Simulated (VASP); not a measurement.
Crystal: NaH.

```
CELL_PARAMETERS angstrom
2.77961 0.00000 0.00000
0.00000 2.93239 0.00000
0.00000 0.00000 2.93239
ATOMIC_POSITIONS crystal
Na 0.00000 0.00000 0.00000
H 0.50000 0.50000 0.50000
```

This cell differs from its parent crystal: uniaxial x strain -5.2%.

Program: VASP 6.6.1. Alike in all runs: task single point; potentials or basis VASP PAW PBE potentials, release 64 (Na_pv, H); no spin polarisation; cell as given; cutoff (eV) 520.

Q: Order these runs on this cell by their band gap on the k mesh, lowest first.
A. level PBE; k mesh 8 × 8 × 8; smearing fermi-dirac 0.02 eV
B. level HSE06; k mesh 6 × 6 × 6; smearing gaussian 0.01 eV; grid for exact exchange (PRECFOCK) Normal; share of exact exchange 0.25; screening parameter 0.2079 1/Å
C. level r2SCAN; k mesh 8 × 8 × 8; smearing gaussian 0.01 eV

A: A (0.84 eV), C (1.42 eV), B (1.69 eV).

Caveats: the structure was generated, so it needn't be the stable form of NaH.

A k mesh can miss the band edges.

Wall times with 2 atoms in the input: PBE single point, 6.5 s; r2SCAN single point, 28 s; HSE06 single point, 4.2 min. They ran on one MPI rank of Intel Xeon Platinum 8488C (Sapphire Rapids). Each time covers all that its run computed. The hosts were shared with other jobs, which can slow a run.
